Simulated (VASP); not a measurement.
Set up this calculation in VASP 6.6.1, as the native input.

```yaml
Task: relaxation of cell and atoms
Functional: PBE
Potentials_or_basis: VASP PAW PBE potentials, release 64 (Sr_sv, Nb_sv)
Cutoff: 600 eV
k_mesh: 18 × 18 × 10
Occupations: gaussian, width 0.1 eV
Spin: no spin polarisation
Dipole_correction: no
Further_INCAR_settings: ALGO = Fast; EDIFF = 1e-06; IBRION = 2; EDIFFG = -0.01; NSW = 100; ISIF = 3
```

The structure of SrNb lies in POSCAR:

```
SrNb
1.0
    3.0515640553      0.0000000000      0.0000000000
    0.0000000000      3.0515640553      0.0000000000
    0.0000000000      0.0000000000      5.5613810656
Sr Nb
1 1
Direct
    0.5000000000      0.5000000000      0.5000000000
    0.0000000000      0.0000000000      0.0000000000
```

One way to write it, as run:

INCAR

```
ALGO = Fast ; EDIFF = 1E-6
EDIFFG = -0.01 ; ENCUT = 600
GGA = PE ; IBRION = 2
ISIF = 3 ; ISMEAR = 0
LASPH = T ; LCHARG = F
LREAL = F ; LWAVE = F
NELM = 60 ; NSW = 100
PREC = Accurate ; SIGMA = 0.1
```

KPOINTS

```
k-points
0
Gamma
  18 18 10
```

Potentials or basis: VASP PAW PBE potentials, release 64 (Sr_sv, Nb_sv).

The run is started by

```console
$ cat potpaw_PBE.64/Sr_sv/POTCAR potpaw_PBE.64/Nb_sv/POTCAR > POTCAR
$ mpirun -np 1 vasp_std > vasp.out
```

It gave:

```json
{
  "Relaxed volume": "26.04 Å³/atom",
  "Relaxed cell": "a = 3.046 Å, b = 3.046 Å, c = 5.612 Å, α = 90.00°, β = 90.00°, γ = 90.00°",
  "Space group after relaxing (to 0.1 Å)": "P4/mmm (No. 123)",
  "Energy gained by relaxing": "0.7 meV/atom",
  "Ionic steps": "8",
  "Pressure after relaxing": "0.0 GPa",
  "Band gap on the k mesh": "zero (an odd number of electrons rules out a gap without spin polarisation)"
}
```

Run time: 44 min on 1 thread of Intel Xeon 8259CL, on a shared host, peak memory 0.5 GiB.
